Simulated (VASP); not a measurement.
# TiN (Fm-3m) in VASP: a series of runs, part 2 of 2

VASP 6.6.1.

## (3) Single point, r2SCAN, collinear spin (10.14 Å³/atom)

This run uses another cell than the first one, of 10.14 Å³/atom.

Contents of POSCAR:

```
TiN
1.0
    0.0000000000      2.1645273574      2.1645273574
    2.1645273574      0.0000000000      2.1645273574
    2.1645273574      2.1645273574      0.0000000000
Ti N
1 1
Direct
    0.5000000000      0.5000000000      0.5000000000
    0.0000000000      0.0000000000      0.0000000000
```

Contents of INCAR.step1:

```
SYSTEM = TiN
  ALGO = Normal
  EDIFF = 1E-4
  ENCUT = 520
  GGA = PE
  ISMEAR = 0
  ISPIN = 2
  LASPH = .TRUE.
  LCHARG = .FALSE.
  LMAXMIX = 4
  LREAL = .FALSE.
  LWAVE = .TRUE.
  MAGMOM = 0.05 0
  NBANDS = 20
  NELM = 150
  PREC = Accurate
  SIGMA = 0.05
```

Contents of INCAR.step2:

```
SYSTEM = TiN
  ALGO = Normal
  EDIFF = 1E-7
  ENCUT = 520
  ISIF = 2
  ISMEAR = 0
  ISPIN = 2
  ISTART = 1
  LASPH = .TRUE.
  LCHARG = .FALSE.
  LMAXMIX = 4
  LMIXTAU = .TRUE.
  LORBIT = 11
  LREAL = .FALSE.
  LWAVE = .FALSE.
  MAGMOM = 0.05 0
  METAGGA = R2SCAN
  NBANDS = 20
  NELM = 150
  PREC = Accurate
  SIGMA = 0.05
```

Contents of KPOINTS:

```
k-points
0
G
  14 14 14
  0 0 0
```

Potentials or basis: VASP PAW PBE potentials, release 64 (Ti_sv, N).

Command:

```sh
$ cat potpaw_PBE.64/Ti_sv/POTCAR potpaw_PBE.64/N/POTCAR > POTCAR
$ cp INCAR.step1 INCAR
$ mpirun -np 1 vasp_std > vasp.out
$ cp INCAR.step2 INCAR
$ mpirun -np 1 vasp_std > vasp.out
```

OUTCAR:

```text
SYSTEM = TiN
   EDIFF = 1E-7
   ENCUT = 520
   ISIF = 2
   ISMEAR = 0
   ISPIN = 2
   ISTART = 1
   LASPH = .TRUE.
   LORBIT = 11
   LREAL = .FALSE.
   METAGGA = R2SCAN
   NELM = 150
   PREC = Accurate

 ion  position               nearest neighbor table
   1  0.500  0.500  0.500-   2 2.16   2 2.16   2 2.16   2 2.16   2 2.16   2 2.16
   2  0.000  0.000  0.000-   1 2.16   1 2.16   1 2.16   1 2.16   1 2.16   1 2.16

  LATTYP: Found a face centered cubic cell.
 ALAT       =     4.3290547148

  Lattice vectors:

 A1 = (   0.0000000000,   2.1645273574,   2.1645273574)
 A2 = (   2.1645273574,   0.0000000000,   2.1645273574)
 A3 = (   2.1645273574,   2.1645273574,   0.0000000000)

Analysis of symmetry for initial positions (statically):
=====================================================================
 Subroutine PRICEL returns:
 Original cell was already a primitive cell.

 Routine SETGRP: Setting up the symmetry group for a
 face centered cubic supercell.

 Subroutine GETGRP returns: Found 48 space group operations
[... 752 lines left out ...]
      5      -7.0373      1.00000
      6       8.5433      1.00000
[... 541 lines left out ...]
     19      33.7191      0.00000
     20      36.8798      0.00000

 [... further k-points ...]

------------------------ aborting loop because EDIFF is reached ----------------------------------------

  FORCE on cell =-STRESS in cart. coord.  units (eV):
  Direction    XX          YY          ZZ          XY          YZ          ZX
  --------------------------------------------------------------------------------------
  -------------------------------------------------------------------------------------
  Total       -2.0382136     -2.0382136     -2.0382136      0.0000000      0.0000000      0.0000000
  in kB     -161.0056192   -161.0056192   -161.0056192      0.0000000      0.0000000      0.0000000
  external PRESSURE =    -161.0056192 kB  Pullay stress =       0.0000000 kB

 VOLUME and BASIS-vectors are now :
 -----------------------------------------------------------------------------
  energy-cutoff  :      520.00
  volume of cell :       20.28
      direct lattice vectors                 reciprocal lattice vectors
     0.000000000  2.164527357  2.164527357    -0.230997311  0.230997311  0.230997311
     2.164527357  0.000000000  2.164527357     0.230997311 -0.230997311  0.230997311
     2.164527357  2.164527357  0.000000000     0.230997311  0.230997311 -0.230997311

 POSITION                                       TOTAL-FORCE (eV/Angst)
 -----------------------------------------------------------------------------------
      2.16453      2.16453      2.16453        -0.000000     -0.000000     -0.000000
      0.00000      0.00000      0.00000         0.000000      0.000000      0.000000
 -----------------------------------------------------------------------------------
    total drift:                                0.000000     -0.000000      0.000000

  FREE ENERGIE OF THE ION-ELECTRON SYSTEM (eV)
  ---------------------------------------------------
  free  energy   TOTEN  =       -25.9495908017 eV

  energy  without entropy=      -25.9479006000  energy(sigma->0) =      -25.94874570

 total charge

# of ion       s       p       d       tot
------------------------------------------
    1        2.167   6.198   1.868  10.232
    2        1.250   2.502   0.000   3.752
--------------------------------------------------
tot          3.417   8.700   1.868  13.985

 magnetization (x)

# of ion       s       p       d       tot
------------------------------------------
    1       -0.000   0.000  -0.000  -0.000
    2       -0.000   0.000   0.000   0.000
--------------------------------------------------
tot         -0.000   0.000  -0.000  -0.000
```

OUTCAR.step1:

```text
SYSTEM = TiN
   EDIFF = 1E-4
   ENCUT = 520
   GGA = PE
   ISMEAR = 0
   ISPIN = 2
[... 1348 lines left out ...]
      2.16453      2.16453      2.16453        -0.000000      0.000000      0.000000
      0.00000      0.00000      0.00000         0.000000     -0.000000      0.000000
 -----------------------------------------------------------------------------------
    total drift:                                0.000000     -0.000000      0.000000

  FREE ENERGIE OF THE ION-ELECTRON SYSTEM (eV)
  ---------------------------------------------------
  free  energy   TOTEN  =       -19.5864288424 eV

  energy  without entropy=      -19.5847948285  energy(sigma->0) =      -19.58561184
```

OSZICAR.step1:

```text
N       E                     dE             d eps       ncg     rms          rms(c)
DAV:   1     0.142324885199E+03    0.14232E+03   -0.77628E+03  8392   0.102E+03
DAV:   2    -0.133665347185E+02   -0.15569E+03   -0.14435E+03  8532   0.297E+02
DAV:   3    -0.244430503001E+02   -0.11077E+02   -0.10822E+02 11832   0.760E+01
DAV:   4    -0.248361148804E+02   -0.39306E+00   -0.39214E+00  9432   0.116E+01
DAV:   5    -0.248430551263E+02   -0.69402E-02   -0.69400E-02  9656   0.144E+00    0.171E+01
DAV:   6    -0.200864789271E+02    0.47566E+01   -0.85754E+00 11808   0.418E+01    0.708E+00
DAV:   7    -0.196457150952E+02    0.44076E+00   -0.15478E+00 10092   0.139E+01    0.454E+00
DAV:   8    -0.199375430912E+02   -0.29183E+00   -0.99612E-01 11388   0.135E+01    0.599E+00
DAV:   9    -0.195934154372E+02    0.34413E+00   -0.39824E-01  9752   0.863E+00    0.125E+00
DAV:  10    -0.195904509676E+02    0.29645E-02   -0.24902E-02 10216   0.142E+00    0.538E-01
DAV:  11    -0.195867535977E+02    0.36974E-02   -0.25962E-03 11280   0.668E-01    0.213E-01
DAV:  12    -0.195864230298E+02    0.33057E-03   -0.56012E-04  9628   0.269E-01    0.269E-02
DAV:  13    -0.195864288424E+02   -0.58126E-05   -0.45090E-05  4624   0.538E-02
   1 F= -.19586429E+02 E0= -.19585612E+02  d E =-.163401E-02  mag=    -0.0000
```

Wall time 6.3 min (1 thread of Intel Xeon Platinum 8488C (Sapphire Rapids), shared host); peak memory 0.2 GiB.

Results:

```
Free energy                                           : -25.9496 eV
Pressure                                              : -16.1 GPa
Net moment                                            : 0.00 μB per cell
Valence electrons inside the program's atomic spheres : Ti 10.23; N 3.75
```

Levels at points of the mesh, in eV from the Fermi level:
Spin up:
```csv
k point,band 5,band 6,band 7,band 8,band 9,band 10,band 11,band 12,band 13,band 14
"(0.00, 0.00, 0.00)",-17.87,-2.29,-2.29,-2.29,-0.58,-0.58,-0.58,0.52,0.52,5.16
"(0.50, 0.00, 0.00)",-15.69,-8.11,-5.57,-5.57,1.55,1.55,2.19,5.44,5.44,6.15
"(0.50, 0.50, 0.00)",-16.55,-6.10,-3.51,-3.51,-2.84,1.50,2.19,2.19,3.24,10.34
```
Spin down:
```tsv
k point	band 6	band 7	band 8	band 9	band 10	band 11	band 12	band 13
(0.00, 0.00, 0.00)	-2.29	-2.29	-2.29	-0.58	-0.58	-0.58	0.52	0.52
(0.50, 0.00, 0.00)	-8.11	-5.57	-5.57	1.55	1.55	2.19	5.44	5.44
(0.50, 0.50, 0.00)	-6.10	-3.51	-3.51	-2.84	1.50	2.19	2.19	3.24
```

Caveat: the cell stands under tension; the PAW data sets were made with another functional, which shifts forces and pressure a little.
